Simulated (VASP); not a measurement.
CuI2: single point with PBE

Crystal: CuI2.

```
CELL_PARAMETERS angstrom
5.20038 0.00000 0.00000
0.00000 5.20038 0.00000
0.00000 0.00000 4.54417
ATOMIC_POSITIONS crystal
I 0.49915 0.00650 0.00474
I 0.00996 0.50845 0.99807
Cu 0.99781 0.99558 0.00287
```

This cell differs from its parent crystal: atoms moved at random.

| Item | Value |
| --- | --- |
| Program | VASP 6.6.1 |
| Task | single point |
| Functional | PBE |
| Potentials or basis | VASP PAW PBE potentials, release 64 (I, Cu) |
| Cutoff | 520 eV |
| k mesh | 5 × 5 × 6 |
| Occupations | fermi-dirac, width 0.05 eV |
| Spin | no spin polarisation |
| Dipole correction | no |
| Further INCAR settings | ALGO = Normal; EDIFF = 1e-06; NBANDS = 20 |

The pressure is 0.9 GPa and the largest force is 0.387 eV/Å.

Forces on the atoms (eV/Å):
```
I    0.026  0.059 -0.002
I   -0.009 -0.387 -0.002
Cu  -0.017  0.328  0.004
```

Stress tensor (GPa, compression positive):
```
 1.03 -0.05  0.00
-0.05  1.21  0.01
 0.00  0.01  0.53
```

Levels at points of the mesh, in eV from the Fermi level:
```
           k point  band 11  band 12  band 13  band 14  band 15  band 16
(0.00, 0.00, 0.00)    -0.53    -0.52    -0.46     0.84     4.50     6.35
(0.00, 0.00, 0.50)    -1.22    -0.45    -0.43     1.32     5.63     6.37
```

Run time: 120 s on 1 thread of Intel(R) Xeon(R) 6975P-C (Granite Rapids), on a shared host, peak memory 0.34 GiB.

Caveat: the cell differs from its parent crystal (atoms moved at random); spin-orbit coupling is left out, which moves the levels of the heavy elements; an odd number of electrons without spin polarisation forces a metal; a magnetic or distorted state may lie lower; semilocal functionals often make such compounds metallic where correlation or magnetic order opens a gap, which also shifts bond lengths.
